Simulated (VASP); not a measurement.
# MoS2 in VASP: further runs

The runs below take MoS2 through relaxation of cell and atoms, single point, with LDA, PBE0.

Everything below comes from runs of VASP 6.6.1. Logs are shortened: lines on timing, memory, paths and dates and some standing lists are left out, and cuts for length are marked.

### 1 The cell of the first run

The cell holds a slab with vacuum, 3 atoms: a = 3.185 Å, b = 3.185 Å, c = 30.573 Å, α = 90.00°, β = 90.00°, γ = 120.00°.

### 2 Relaxation of cell and atoms, LDA

File INCAR:

```
  ALGO = Normal
  DIPOL = 0.5 0.5 0.294
  EDIFF = 1E-6
  EDIFFG = -0.005
  ENCUT = 600
  IBRION = 2
  IDIPOL = 3
  ISIF = 3
  ISMEAR = -1
  LASPH = True
  LCHARG = False
  LDIPOL = True
  LREAL = False
  LWAVE = False
  NELM = 80
  NSW = 80
  PREC = Accurate
  SIGMA = 0.02
```

File KPOINTS:

```
k-points
0
Gamma
  12 12 1
```

File POSCAR:

```
MoS2
1.0
    3.1851968054      0.0000000000      0.0000000000
   -1.5925984027      2.7584613495      0.0000000000
    0.0000000000      0.0000000000     30.5725179208
Mo S
1 2
Direct
    0.3333333333      0.6666666667      0.2943820337
    0.6666666667      0.3333333333      0.3454923977
    0.6666666667      0.3333333333      0.2432716697
```

Potentials or basis: VASP PAW LDA potentials, release 64 (Mo_sv, S).

On the command line:

```bash
> cat potpaw_LDA.64/Mo_sv/POTCAR potpaw_LDA.64/S/POTCAR > POTCAR
> mpirun -np 1 vasp_std > vasp.out
```

OUTCAR:

```text
EDIFF = 1E-6
   EDIFFG = -0.005
   ENCUT = 600
   IBRION = 2
   ISIF = 3
   ISMEAR = -1
   LASPH = True
   LREAL = False
   NELM = 80
   NSW = 80
   PREC = Accurate

 ion  position               nearest neighbor table
   1  0.333  0.667  0.294-   2 2.41   3 2.41   2 2.41   3 2.41   2 2.41   3 2.41
   2  0.667  0.333  0.345-   1 2.41   1 2.41   1 2.41
   3  0.667  0.333  0.243-   1 2.41   1 2.41   1 2.41

  LATTYP: Found a hexagonal cell.
 ALAT       =     3.1851968054
 C/A-ratio  =     9.5983136329

  Lattice vectors:

 A1 = (   3.1851968054,   0.0000000000,   0.0000000000)
 A2 = (  -1.5925984027,   2.7584613495,   0.0000000000)
 A3 = (   0.0000000000,   0.0000000000,  30.5725179208)

Analysis of symmetry for initial positions (statically):
=====================================================================
 Subroutine PRICEL returns:
 Original cell was already a primitive cell.

 Routine SETGRP: Setting up the symmetry group for a
 hexagonal supercell.

 Subroutine GETGRP returns: Found 12 space group operations
 (whereof  6 operations were pure point group operations)
 out of a pool of 24 trial point group operations.

The static configuration has the point symmetry C_3v.
 The point group associated with its full space group is D_3h.

Analysis of symmetry for dynamics (positions and initial velocities):
=====================================================================
 Subroutine PRICEL returns:
 Original cell was already a primitive cell.

 Routine SETGRP: Setting up the symmetry group for a
 hexagonal supercell.

 Subroutine GETGRP returns: Found 12 space group operations
 (whereof  6 operations were pure point group operations)
 out of a pool of 24 trial point group operations.

The dynamic configuration has the point symmetry C_3v.
 The point group associated with its full space group is D_3h.

 Subroutine INISYM returns: Found 12 space group operations
 (whereof  6 operations are pure point group operations),
 and found     1 'primitive' translations

----------------------------------------------------------------------------------------

                                     Primitive cell

  volume of cell :     268.6175

  direct lattice vectors                    reciprocal lattice vectors
     3.185196805  0.000000000  0.000000000     0.313952343  0.181260470  0.000000000
    -1.592598403  2.758461350  0.000000000     0.000000000  0.362520940  0.000000000
     0.000000000  0.000000000 30.572517921     0.000000000  0.000000000  0.032709115

  length of vectors
     3.185196805  3.185196805 30.572517921     0.362520939  0.362520940  0.032709115

  position of ions in fractional coordinates (direct lattice)
     0.333333333  0.666666667  0.294382034
     0.666666667  0.333333333  0.345492398
     0.666666667  0.333333333  0.243271670

  ion indices of the primitive-cell ions
   primitive index   ion index
                 1           1
                 2           2
                 3           3

----------------------------------------------------------------------------------------

 KPOINTS: k-points

Automatic generation of k-mesh.
 Grid dimensions read from file:
 generate k-points for:   12   12    1

 Generating k-lattice:

  Cartesian coordinates                     Fractional coordinates (reciprocal lattice)
     0.026162695  0.015105039  0.000000000     0.083333333  0.000000000  0.000000000
     0.000000000  0.030210078  0.000000000     0.000000000  0.083333333  0.000000000
     0.000000000  0.000000000  0.032709115     0.000000000  0.000000000  1.000000000

  Length of vectors
     0.030210078  0.030210078  0.032709115

  Shift w.r.t. Gamma in fractional coordinates (k-lattice)
     0.000000000  0.000000000  0.000000000

 Subroutine IBZKPT returns following result:
 ===========================================

 Found     19 irreducible k-points:

 Following reciprocal coordinates:
            Coordinates               Weight
  0.000000  0.000000  0.000000      1.000000
  0.083333 -0.000000  0.000000      6.000000
  0.166667  0.000000  0.000000      6.000000
  0.250000  0.000000  0.000000      6.000000
  0.333333  0.000000  0.000000      6.000000
  0.416667  0.000000  0.000000      6.000000
[... 11 lines left out ...]
  0.333333  0.250000  0.000000     12.000000
  0.333333  0.333333  0.000000      2.000000
   k-points           NKPTS =     19   k-points in BZ     NKDIM =     19   number of bands    NBANDS=     17
   number of dos      NEDOS =    301   number of ions     NIONS =      3
   total plane-waves  NPLWV = 196000
   dimension x,y,z NGX =    28 NGY =   28 NGZ =  250
   dimension x,y,z NGXF=    56 NGYF=   56 NGZF=  500
   ions per type =               1   2
   NGX,Y,Z   is equivalent  to a cutoff of  14.61, 14.61, 13.59 a.u.
   NGXF,Y,Z  is equivalent  to a cutoff of  29.23, 29.23, 27.19 a.u.
 SYSTEM =  unknown system
   PREC   = accura    normal or accurate (medium, high low for compatibility)
   ISTART =      0    job   : 0-new  1-cont  2-samecut
   ICHARG =      2    charge: 1-file 2-atom 10-const
   ISPIN  =      1    spin polarized calculation?
   LNONCOLLINEAR =      F non collinear calculations
   LSORBIT =      F    spin-orbit coupling
   LASPH  =      T    aspherical Exc in radial PAW
   ENCUT  =  600.0 eV  44.10 Ry    6.64 a.u.   6.36  6.36 61.06*2*pi/ulx,y,z
   NELM   =     80;   NELMIN=  2; NELMDL= -5     # of ELM steps
   EDIFF  = 0.1E-05   stopping-criterion for ELM
   LREAL  =      F    real-space projection
   EDIFFG = -.5E-02   stopping-criterion for IOM
   NSW    =     80    number of steps for IOM
   IBRION =      2    ionic relax: 0-MD 1-quasi-New 2-CG
   NFREE  =      1    steps in history (QN), initial steepest desc. (CG)
   ISIF   =      3    stress and relaxation
   ISYM   =      2    0-nonsym 1-usesym 2-fastsym
   POTIM  = 0.5000    time-step for ionic-motion
   TEBEG  =    0.0;   TEEND  =   0.0 temperature during run
   PSTRESS=    0.0 pullay stress
   NELECT =      26.0000    total number of electrons
   NUPDOWN=      -1.0000    fix difference up-down
   EMIN   =  10.00;   EMAX   =-10.00  energy-range for DOS
   EFERMI =   0.00;   METHOD = LEGACY
   ISMEAR =    -1;   SIGMA  =   0.02  broadening in eV -4-tet -1-fermi 0-gaus
   EFERMI_NEDOS =   21; number of points for ismear=-14 and -15
   IALGO  =     38    algorithm
   IMIX   =      4    mixing-type and parameters
     AMIX     =   0.40;   BMIX     =  1.00
     AMIX_MAG =   1.60;   BMIX_MAG =  1.00
  volume/ion in A,a.u.               =      89.54       604.24
  Fermi-wavevector in a.u.,A,eV,Ry     =   0.751660  1.420430  7.687183  0.564992
  Thomas-Fermi vector in A             =   1.848692
   LORBIT       =      0    0 simple, 1 ext, 2 COOP (PROOUT), +10 PAW based schemes
   GGA     = CA    functional components
   LHFCALC =     F    Hartree Fock is set to
   AEXX    =    0.0000 exact exchange contribution
   IVDW    =     0    specifies the selected vdW correction
   LEPSILON=     F    determine dielectric tensor
   LRPA    =     F    only Hartree local field effects (RPA)
 conjugate gradient relaxation of ions
 non-spin polarized calculation
  energy-cutoff  :      600.00
  volume of cell :      268.62
 maximum number of plane-waves:      9035
 NGX is ok and might be reduce to    28
   NGX = 13   NGY = 13   NGZ =123

--------------------------------------- Ionic step        1  -------------------------------------------

 number of electron      25.9999998 magnetization

 Free energy of the ion-electron system (eV)
  ---------------------------------------------------
  ext. energy  EPLUGINS =         0.00000000
  ---------------------------------------------------
  free energy    TOTEN  =       -24.31096144 eV

  energy without entropy =      -24.31096144  energy(sigma->0) =      -24.31096144

------------------------ aborting loop because EDIFF is reached ----------------------------------------

  FORCE on cell =-STRESS in cart. coord.  units (eV):
  Direction    XX          YY          ZZ          XY          YZ          ZX
  --------------------------------------------------------------------------------------
  -------------------------------------------------------------------------------------
  Total       -2.4893758     -2.4893758     -1.8633256      0.0000000      0.0000000      0.0000000
  in kB      -14.8479555    -14.8479555    -11.1138610      0.0000000      0.0000000      0.0000000
  external PRESSURE =     -13.6032573 kB  Pullay stress =       0.0000000 kB
[... 129 lines left out ...]
  FREE ENERGIE OF THE ION-ELECTRON SYSTEM (eV)
  ---------------------------------------------------
  free  energy   TOTEN  =       -24.3628477770 eV

  energy  without entropy=      -24.3628477770  energy(sigma->0) =      -24.36284778

 dipolmoment           0.000000      0.000000     -0.000001 electrons x Angstroem

--------------------------------------- Ionic step        5  -------------------------------------------

 number of electron      26.0000000 magnetization

------------------------ aborting loop because EDIFF is reached ----------------------------------------
[... 69 lines left out ...]
--------------------------------------- Ionic step        7  -------------------------------------------

 number of electron      26.0000000 magnetization

 dipolmoment           0.000000      0.000000      0.000002 electrons x Angstroem

 Free energy of the ion-electron system (eV)
  ---------------------------------------------------
  ext. energy  EPLUGINS =         0.00000000
  ---------------------------------------------------
  free energy    TOTEN  =       -24.36811086 eV

  energy without entropy =      -24.36811086  energy(sigma->0) =      -24.36811086

 E-fermi :  -2.8739     XC(G=0):  -2.6348

 val. band max:       -3.4817479957   @ k =   0.3333   0.3333   0.0000
 cond. band min:      -1.6195221744   @ k =   0.3333   0.3333   0.0000
 fundamental gap:      1.8622258213
 Fermi energy:        -2.8739342674

 k-point     1 :       0.0000    0.0000    0.0000
  band No.  band energies     occupation
      1     -63.8884      2.00000
      2     -38.2841      2.00000
      3     -37.9895      2.00000
      4     -37.9895      2.00000
      5     -17.7137      2.00000
      6     -16.3184      2.00000
[... 359 lines left out ...]
      6     -15.3122      2.00000
[... 9 lines left out ...]
     16       0.3173      0.00000
     17       1.7730      0.00000

------------------------ aborting loop because EDIFF is reached ----------------------------------------

 vacuum level on the upper side and lower side of the slab       (xc-potential included)        -0.007        -0.007

  FORCE on cell =-STRESS in cart. coord.  units (eV):
  Direction    XX          YY          ZZ          XY          YZ          ZX
  --------------------------------------------------------------------------------------
  -------------------------------------------------------------------------------------
  Total       -0.0051749     -0.0051749     -0.0108464      0.0000000      0.0000000      0.0000000
  in kB       -0.0322723     -0.0322723     -0.0676412      0.0000000      0.0000000      0.0000000
  external PRESSURE =      -0.0440619 kB  Pullay stress =       0.0000000 kB
[... 18 lines left out ...]
  FREE ENERGIE OF THE ION-ELECTRON SYSTEM (eV)
  ---------------------------------------------------
  free  energy   TOTEN  =       -24.3681108587 eV

  energy  without entropy=      -24.3681108587  energy(sigma->0) =      -24.36811086

 reached required accuracy - stopping structural energy minimisation

 vacuum level on the upper side and lower side of the slab         2.662         2.662
```

Wall time 13 min (1 thread of Intel Xeon Platinum 8259CL at 2.50GHz (Skylake/Cascade Lake), shared host); peak memory 0.41 GiB.

Results:

```
Free energy                           : -24.3681 eV
Relaxed cell                          : a = 3.122 Å, b = 3.122 Å, c = 30.439 Å, α = 90.00°, β = 90.00°, γ = 120.00°
Space group after relaxing (to 0.1 Å) : P-6m2 (No. 187)
Energy gained by relaxing             : 19.0 meV/atom
Ionic steps                           : 7
Largest force after relaxing          : 0.005 eV/Å
Band gap on the k mesh                : 1.86 eV
```

Forces in eV/Å, atoms in the order of the input:
```
Mo   0.000  0.000  0.000
S    0.000  0.000  0.005
S    0.000  0.000 -0.005
```

The path:
```tsv
step	energy change (eV)	largest force (eV/Å)	pressure (GPa)	volume (Å³)
1	0.0000	0.5907	-1.36	268.62
2	0.1534	2.0017	3.26	240.12
3	-0.0519	0.1757	-0.06	258.58
4	-0.0519	0.1932	-0.04	258.37
5	-0.0571	0.0183	0.00	256.73
6	-0.0571	0.0008	-0.01	256.88
7	-0.0571	0.0047	0.00	256.91
```

Final structure:
```xyz
3
Lattice="3.1219 0.0000 0.0000 -1.5609 2.7036 0.0000 0.0000 0.0000 30.4385" Properties=species:S:1:pos:R:3 pbc="T T T"
Mo    0.0000    1.8024    8.9606
S     1.5609    0.9012   10.5132
S     1.5609    0.9012    7.4079
```

Levels at points of the mesh, in eV from the valence-band top:
```csv
k point,band 10,band 11,band 12,band 13,band 14,band 15,band 16,band 17
"(0.00, 0.00, 0.00)",-1.88,-1.45,-1.45,-0.10,2.96,2.96,3.25,3.25
"(0.50, 0.00, 0.00)",-3.22,-1.92,-0.84,-0.63,2.47,2.98,3.99,4.57
```

(Continued in part 2 of 2.)
